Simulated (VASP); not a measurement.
Write the native input for VASP 6.6.1 that does the following.

```
Task                   : single point
Functional             : LDA
Potentials or basis    : VASP PAW LDA potentials, release 64 (Te, Mo_sv)
Cutoff                 : 520 eV
k mesh                 : 4 × 8 × 2
Occupations            : fermi-dirac, width 0.05 eV
Spin                   : no spin polarisation
Hubbard terms          : Mo d U = 6.2 eV
Dipole correction      : no
Further INCAR settings : ALGO = Normal; EDIFF = 1e-06; NBANDS = 64
```

The structure of Te2Mo lies in POSCAR:

```
Te2Mo
1.0
    6.3300000000      0.0000000000      0.0000000000
    0.0000000000      3.4690000000      0.0000000000
   -0.9467947088      0.0000000000     13.8276237937
Te Mo
8 4
Direct
    0.9437000000      0.7500000000      0.6045000000
    0.0563000000      0.2500000000      0.3955000000
    0.9030000000      0.2500000000      0.8514000000
    0.0970000000      0.7500000000      0.1486000000
    0.4112000000      0.7500000000      0.8955000000
    0.5888000000      0.2500000000      0.1045000000
    0.4432000000      0.2500000000      0.6484000000
    0.5568000000      0.7500000000      0.3516000000
    0.8167000000      0.7500000000      0.9926000000
    0.1833000000      0.2500000000      0.0074000000
    0.6819000000      0.2500000000      0.4934000000
    0.3181000000      0.7500000000      0.5066000000
```

One way to write it, as run:

INCAR

```
SYSTEM = Te2Mo
ALGO = Normal ; EDIFF = 1E-6
ENCUT = 520 ; ISIF = 2
ISMEAR = -1 ; KPAR = 4
LASPH = .True. ; LCHARG = .False.
LDAU = .True. ; LDAUJ = 0 0
LDAUL = -1 2 ; LDAUPRINT = 1
LDAUTYPE = 2 ; LDAUU = 0 6.2
LMAXMIX = 4 ; LREAL = .False.
LWAVE = .False. ; NBANDS = 64
NELM = 150 ; PREC = Accurate
SIGMA = 0.05
```

KPOINTS

```
k-points
0
Gamma
  4 8 2
  0 0 0
```

Potentials or basis: VASP PAW LDA potentials, release 64 (Te, Mo_sv).

Command:

```bash
$ cat potpaw_LDA.64/Te/POTCAR potpaw_LDA.64/Mo_sv/POTCAR > POTCAR
$ mpirun -np 4 vasp_std > vasp.out
```

It gave:

```yaml
Pressure: -0.2 GPa
Largest_force: 0.562 eV/Å
Band_gap_on_the_k_mesh: zero (bands 52 and 53 overlap by 0.08 eV)
```

Caveat: spin-orbit coupling is left out, which moves the levels of the heavy elements; U without spin polarisation on a metal has little footing; the U is typed as a test and isn't derived for this compound.

It took 10 min on 4 MPI ranks on Oxide Virtual Turin-like Processor (shared host), peak memory 0.56 GiB a rank.
